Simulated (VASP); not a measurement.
# Si6I (Pm-3m) in VASP: notebook

Runs on Si6I. Level: PBE. Tasks: single point, relaxation of cell and atoms.

Program: VASP 6.6.1. These are calculated values, not measurements. Logs are shortened: lines on timing, memory, paths and dates and some standing lists are left out, and cuts for length are marked.

## Step 1: The cell of the first run

It takes space group Pm-3m (No. 221, cubic). The conventional cell has a = 5.788 Å, b = 5.788 Å, c = 5.788 Å, α = 90.00°, β = 90.00°, γ = 90.00°. I (site symmetry m-3m) has 24 Si at 4.26 Å and 6 I at 5.79 Å within 5.8 Å. Within 3.1 Å of Si (site symmetry 4mm) lie 5 Si at 2.34 to 2.44 Å.

## Step 2: Single point, PBE

INCAR

```
SYSTEM = Si6I
PREC = Accurate
ENCUT = 500
EDIFF = 1E-6
ISMEAR = 1
SIGMA = 0.0307
LREAL = .False.
LASPH = .True.
NELM = 120
ALGO = Normal
ISIF = 2
LWAVE = .False.
LCHARG = .False.
GGA = PE
NBANDS = 24
GGA_COMPAT = .False.
```

KPOINTS

```
Automatic mesh
0
Gamma
  4 4 4
  0 0 0
```

POSCAR

```
Si6I
1.0
    5.7877527592      0.0000000000      0.0000000000
    0.0000000000      5.7877527592      0.0000000000
    0.0000000000      0.0000000000      5.7877527592
I Si
1 6
Direct
    0.5000000000      0.5000000000      0.5000000000
    0.0000000000      0.0000000000      0.2976094293
    0.0000000000      0.0000000000      0.7023905707
    0.2976094293      0.0000000000      0.0000000000
    0.7023905707      0.0000000000      0.0000000000
    0.0000000000      0.2976094293      0.0000000000
    0.0000000000      0.7023905707      0.0000000000
```

Potentials or basis: VASP PAW PBE potentials, release 64 (I, Si).

On the command line:

```
cat potpaw_PBE.64/I/POTCAR potpaw_PBE.64/Si/POTCAR > POTCAR
mpirun -np 1 vasp_std > vasp.out
```

OUTCAR:

```text
SYSTEM = Si6I
   PREC = Accurate
   ENCUT = 500
   EDIFF = 1E-6
   ISMEAR = 1
   LREAL = .False.
   LASPH = .True.
   NELM = 120
   ISIF = 2
   GGA = PE

 ion  position               nearest neighbor table
   1  0.500  0.500  0.500-
   2  0.000  0.000  0.298-   3 2.34   4 2.44   5 2.44   6 2.44   7 2.44
   3  0.000  0.000  0.702-   2 2.34   4 2.44   5 2.44   6 2.44   7 2.44
   4  0.298  0.000  0.000-   5 2.34   3 2.44   2 2.44   6 2.44   7 2.44
   5  0.702  0.000  0.000-   4 2.34   3 2.44   2 2.44   6 2.44   7 2.44
   6  0.000  0.298  0.000-   7 2.34   3 2.44   4 2.44   5 2.44   2 2.44
   7  0.000  0.702  0.000-   6 2.34   3 2.44   4 2.44   5 2.44   2 2.44

  LATTYP: Found a simple cubic cell.
 ALAT       =     5.7877527592

  Lattice vectors:

 A1 = (   5.7877527592,   0.0000000000,   0.0000000000)
 A2 = (   0.0000000000,   5.7877527592,   0.0000000000)
 A3 = (   0.0000000000,   0.0000000000,   5.7877527592)

Analysis of symmetry for initial positions (statically):
=====================================================================
 Subroutine PRICEL returns:
 Original cell was already a primitive cell.

 Routine SETGRP: Setting up the symmetry group for a
 simple cubic supercell.

 Subroutine GETGRP returns: Found 48 space group operations
 (whereof 48 operations were pure point group operations)
 out of a pool of 48 trial point group operations.

The static configuration has the point symmetry O_h .

Analysis of symmetry for dynamics (positions and initial velocities):
=====================================================================
 Subroutine PRICEL returns:
 Original cell was already a primitive cell.

 Routine SETGRP: Setting up the symmetry group for a
 simple cubic supercell.

 Subroutine GETGRP returns: Found 48 space group operations
 (whereof 48 operations were pure point group operations)
 out of a pool of 48 trial point group operations.

The dynamic configuration has the point symmetry O_h .

 Subroutine INISYM returns: Found 48 space group operations
 (whereof 48 operations are pure point group operations),
 and found     1 'primitive' translations

----------------------------------------------------------------------------------------

                                     Primitive cell

  volume of cell :     193.8786

  direct lattice vectors                    reciprocal lattice vectors
     5.787752759  0.000000000  0.000000000     0.172778631  0.000000000  0.000000000
[... 84 lines left out ...]
   NSW    =      0    number of steps for IOM
   IBRION =     -1    ionic relax: 0-MD 1-quasi-New 2-CG
   NFREE  =      0    steps in history (QN), initial steepest desc. (CG)
   ISIF   =      2    stress and relaxation
   ISYM   =      2    0-nonsym 1-usesym 2-fastsym
   POTIM  = 0.5000    time-step for ionic-motion
   TEBEG  =    0.0;   TEEND  =   0.0 temperature during run
   PSTRESS=    0.0 pullay stress
   NELECT =      31.0000    total number of electrons
   NUPDOWN=      -1.0000    fix difference up-down
   EMIN   =  10.00;   EMAX   =-10.00  energy-range for DOS
   EFERMI =   0.00;   METHOD = LEGACY
   ISMEAR =     1;   SIGMA  =   0.03  broadening in eV -4-tet -1-fermi 0-gaus
   EFERMI_NEDOS =   21; number of points for ismear=-14 and -15
   IALGO  =     38    algorithm
   IMIX   =      4    mixing-type and parameters
     AMIX     =   0.40;   BMIX     =  1.00
     AMIX_MAG =   1.60;   BMIX_MAG =  1.00
  volume/ion in A,a.u.               =      27.70       186.91
  Fermi-wavevector in a.u.,A,eV,Ry     =   0.888557  1.679130 10.742263  0.789534
  Thomas-Fermi vector in A             =   2.010003
   LORBIT       =      0    0 simple, 1 ext, 2 COOP (PROOUT), +10 PAW based schemes
   GGA     = PE    functional components
   LHFCALC =     F    Hartree Fock is set to
   AEXX    =    0.0000 exact exchange contribution
   IVDW    =     0    specifies the selected vdW correction
   LEPSILON=     F    determine dielectric tensor
   LRPA    =     F    only Hartree local field effects (RPA)
 non-spin polarized calculation
 Methfessel and Paxton  Order N= 1 SIGMA  =   0.03
  energy-cutoff  :      500.00
  volume of cell :      193.88
 maximum number of plane-waves:      4956
   NGX = 21   NGY = 21   NGZ = 21

 number of electron      30.9999990 magnetization

 Free energy of the ion-electron system (eV)
  ---------------------------------------------------
  ext. energy  EPLUGINS =         0.00000000
  ---------------------------------------------------
  free energy    TOTEN  =       -29.44303540 eV

  energy without entropy =      -29.44383386  energy(sigma->0) =      -29.44330155

 E-fermi :   3.8464     XC(G=0):  -8.2889

 val. band max:        3.8244514734   @ k =   0.2500   0.2500   0.0000
 cond. band min:       3.9829038259   @ k =   0.2500   0.0000   0.0000
 fundamental gap:      0.1584523525
 Fermi energy:         3.8463983500

 k-point     1 :       0.0000    0.0000    0.0000
  band No.  band energies     occupation
      1      -9.6665      2.00000
      2      -7.5683      2.00000
      3      -4.2719      2.00000
      4      -4.2719      2.00000
      5      -4.2719      2.00000
      6      -4.0140      2.00000
[... 259 lines left out ...]
     23       6.3583      0.00000
     24       7.2885      0.00000

------------------------ aborting loop because EDIFF is reached ----------------------------------------

  FORCE on cell =-STRESS in cart. coord.  units (eV):
  Direction    XX          YY          ZZ          XY          YZ          ZX
  --------------------------------------------------------------------------------------
  -------------------------------------------------------------------------------------
  Total       -0.0284549     -0.0284549     -0.0284549     -0.0000000     -0.0000000      0.0000000
  in kB       -0.2351460     -0.2351460     -0.2351460     -0.0000000     -0.0000000      0.0000000
  external PRESSURE =      -0.2351460 kB  Pullay stress =       0.0000000 kB

 VOLUME and BASIS-vectors are now :
 -----------------------------------------------------------------------------
  energy-cutoff  :      500.00
  volume of cell :      193.88
      direct lattice vectors                 reciprocal lattice vectors
     5.787752759  0.000000000  0.000000000     0.172778631  0.000000000  0.000000000
     0.000000000  5.787752759  0.000000000     0.000000000  0.172778631  0.000000000
     0.000000000  0.000000000  5.787752759     0.000000000  0.000000000  0.172778631

 POSITION                                       TOTAL-FORCE (eV/Angst)
 -----------------------------------------------------------------------------------
      2.89388      2.89388      2.89388        -0.000000      0.000000     -0.000000
      0.00000      0.00000      1.72249        -0.000000     -0.000000     -0.000542
      0.00000      0.00000      4.06526        -0.000000      0.000000      0.000542
      1.72249      0.00000      0.00000        -0.000542     -0.000000     -0.000000
      4.06526      0.00000      0.00000         0.000542      0.000000     -0.000000
      0.00000      1.72249      0.00000        -0.000000     -0.000542     -0.000000
      0.00000      4.06526      0.00000        -0.000000      0.000542     -0.000000
 -----------------------------------------------------------------------------------
    total drift:                               -0.000000      0.000000     -0.000000

  FREE ENERGIE OF THE ION-ELECTRON SYSTEM (eV)
  ---------------------------------------------------
  free  energy   TOTEN  =       -29.4430354022 eV

  energy  without entropy=      -29.4438338591  energy(sigma->0) =      -29.44330155
```

stdout:

```text
POSCAR found type information on POSCAR I Si
 POSCAR found :  2 types and       7 ions
 scaLAPACK will be used
 LDA part: xc-table for (Slater+PW92), standard interpolation
 POSCAR, INCAR and KPOINTS ok, starting setup
 FFT: planning ... GRIDC
 FFT: planning ... GRID_SOFT
 FFT: planning ... GRID
 WAVECAR not read
 entering main loop
```

Wall time 72 s (1 thread of Intel Xeon (Emerald Rapids), shared host); peak memory 0.26 GiB.

Results:

| Property | Result |
| --- | --- |
| Free energy | -29.4430 eV |
| Pressure | 0.0 GPa |
| Band gap on the k mesh | zero (an odd number of electrons rules out a gap without spin polarisation) |

Caveat: spin-orbit coupling is left out, which moves the levels of the heavy elements; an odd number of electrons without spin polarisation forces a metal; a magnetic or distorted state may lie lower.

## Step 3: Relaxation of cell and atoms, PBE

This run uses another cell than the first one, of 19.75 Å³/atom.

INCAR

```
SYSTEM = Si6I
  PREC = Accurate
  ENCUT = 500
  EDIFF = 1E-7
  ISMEAR = 0
  SIGMA = 0.01
  LREAL = .False.
  LASPH = .True.
  NELM = 120
  ALGO = Normal
  ISIF = 3
  LWAVE = .False.
  LCHARG = .False.
  GGA = PE
  IBRION = 2
  NSW = 60
  EDIFFG = -0.01
  GGA_COMPAT = .False.
  NELMIN = 4
```

KPOINTS is that of step 2.

POSCAR

```
Si6I
1.0
    5.1706490000      0.0000000000      0.0000000000
    0.0000000000      5.1706490000      0.0000000000
    0.0000000000      0.0000000000      5.1706490000
I Si
1 6
Direct
    0.5000000000      0.5000000000      0.5000000000
    0.0000000000      0.0000000000      0.3019000000
    0.0000000000      0.0000000000      0.6981000000
    0.3019000000      0.0000000000      0.0000000000
    0.6981000000      0.0000000000      0.0000000000
    0.0000000000      0.3019000000      0.0000000000
    0.0000000000      0.6981000000      0.0000000000
```

Potentials or basis: VASP PAW PBE potentials, release 64 (I, Si).

On the command line:

```
cat potpaw_PBE.64/I/POTCAR potpaw_PBE.64/Si/POTCAR > POTCAR
mpirun -np 1 vasp_std > vasp.out
```

Wall time 2.6 min (1 thread of Intel Xeon 8481C, shared host); peak memory 0.25 GiB.

Results (log left out):

```yaml
Free_energy: -29.4385 eV
Relaxed_volume: 27.66 Å³/atom
Relaxed_cell: a = 5.785 Å, b = 5.785 Å, c = 5.785 Å, α = 90.00°, β = 90.00°, γ = 90.00°
Space_group_after_relaxing_to_0.1_Å: Pm-3m (No. 221)
Energy_gained_by_relaxing: 568.0 meV/atom
Ionic_steps: 7
Pressure_after_relaxing: 0.0 GPa
Largest_force_after_relaxing: 0.004 eV/Å
Band_gap_on_the_k_mesh: zero (an odd number of electrons rules out a gap without spin polarisation)
```

Forces in eV/Å, atoms in the order of the input:
```
I    0.000  0.000  0.000
Si   0.000  0.000  0.004
Si   0.000  0.000 -0.004
Si   0.004  0.000  0.000
Si  -0.004  0.000  0.000
Si   0.000  0.004  0.000
Si   0.000 -0.004  0.000
```

The path:
| step | energy change (eV) | largest force (eV/Å) | pressure (GPa) | volume (Å³) |
| --- | --- | --- | --- | --- |
| 1 | 0.0000 | 0.5758 | 29.21 | 138.24 |
| 2 | -3.0963 | 1.9723 | -3.88 | 223.50 |
| 3 | -3.7468 | 1.6626 | 0.39 | 190.07 |
| 4 | -3.9079 | 0.7946 | -0.03 | 197.70 |
| 5 | -3.9750 | 0.0123 | -0.25 | 194.88 |
| 6 | -3.9750 | 0.0422 | -0.25 | 194.79 |
| 7 | -3.9759 | 0.0039 | 0.03 | 193.60 |

Final structure:
```yaml
crystal:
  lattice:
    - [5.78493, 0.00000, 0.00000]
    - [0.00000, 5.78493, 0.00000]
    - [0.00000, 0.00000, 5.78493]
  atoms:
    - { symbol: I, position: [0.50000, 0.50000, 0.50000] }
    - { symbol: Si, position: [0.00000, 0.00000, 0.29762] }
    - { symbol: Si, position: [0.00000, 0.00000, 0.70238] }
    - { symbol: Si, position: [0.29762, 0.00000, 0.00000] }
    - { symbol: Si, position: [0.70238, 0.00000, 0.00000] }
    - { symbol: Si, position: [0.00000, 0.29762, 0.00000] }
    - { symbol: Si, position: [0.00000, 0.70238, 0.00000] }
```

Levels at points of the mesh, in eV from the Fermi level:
| k point | band 14 | band 15 | band 16 | band 17 | band 18 | band 19 |
| --- | --- | --- | --- | --- | --- | --- |
| (0.00, 0.00, 0.00) | -1.68 | -0.34 | -0.34 | -0.34 | 1.46 | 1.46 |
| (0.50, 0.00, 0.00) | -1.18 | -1.16 | -0.74 | 0.09 | 0.09 | 0.84 |
| (0.50, 0.50, 0.00) | -1.89 | -1.59 | -1.08 | 0.55 | 0.55 | 2.16 |
| (0.50, 0.50, 0.50) | -1.06 | -1.06 | -1.06 | -0.68 | 2.21 | 2.21 |

Caveat: the volume moved by over 15 % at a fixed basis, so the end points are rough; spin-orbit coupling is left out, which moves the levels of the heavy elements; an odd number of electrons without spin polarisation forces a metal; a magnetic or distorted state may lie lower.

The gap in the log of VASP goes by the Fermi energy; the results here count the filled bands.